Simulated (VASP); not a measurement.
# AlN: single point with PBE

AlN:

```
Al N
1.0
     4.40317    0.00000    0.00000
     0.00000    2.20159   -2.20159
     0.00000    7.66542    7.66542
Al N
6 6
Direct
  0.00000 0.00000 0.21539
  0.50000 0.50000 0.35900
  0.00000 0.00000 0.50260
  0.50000 0.50000 0.64621
  0.00000 0.00000 0.78981
  0.50000 0.50000 0.07179
  0.75000 0.00000 0.35900
  0.25000 0.50000 0.50260
  0.75000 0.00000 0.64621
  0.25000 0.50000 0.78981
  0.75000 0.00000 0.07179
  0.25000 0.50000 0.21539
```

This cell differs from its parent crystal: the distance across one plane changed.

```json
{
 "Program": "VASP 6.6.1",
 "Task": "single point",
 "Functional": "PBE",
 "Potentials or basis": "VASP PAW PBE potentials, release 64 (Al, N)",
 "Cutoff": "520 eV",
 "k mesh": "5 × 7 × 3",
 "Occupations": "gaussian, width 0.05 eV",
 "Spin": "no spin polarisation"
}
```

```yaml
Pressure: -5.6 GPa
Largest_force: 2.069 eV/Å
Band_gap_on_the_k_mesh: 1.82 eV (least direct gap 1.94 eV)
```

Forces on the atoms (eV/Å):
```
Al  -0.358 -0.483 -0.483
Al   0.168 -0.012 -0.012
Al   0.168  0.012  0.012
Al  -0.358  0.483  0.483
Al   2.017 -0.327 -0.327
Al   2.017  0.327  0.327
N   -0.013  0.169  0.169
N   -0.013 -0.169 -0.169
N   -0.339  0.341  0.341
N   -1.474  0.597  0.597
N   -1.474 -0.597 -0.597
N   -0.339 -0.341 -0.341
```

Stress tensor (GPa, compression positive):
```
-5.86  0.00  0.00
 0.00 -5.49 -2.95
 0.00 -2.95 -5.49
```

Levels at points of the mesh, in eV from the valence-band top:
```tsv
k point	band 22	band 23	band 24	band 25	band 26	band 27
(0.00, 0.00, 0.00)	-0.22	-0.17	-0.11	1.82	2.43	4.21
```

Run time: 110 s on 1 thread of Intel(R) Xeon(R) Platinum 8259CL CPU @ 2.50GHz (Skylake/Cascade Lake) (shared host), peak memory 0.3 GiB.

Caveat: the cell differs from its parent crystal (the distance across one plane changed); the cell stands under tension; forces of over 1 eV/Å act on the atoms, so gaps and moduli don't describe the material at rest. A k mesh can miss the band edges.
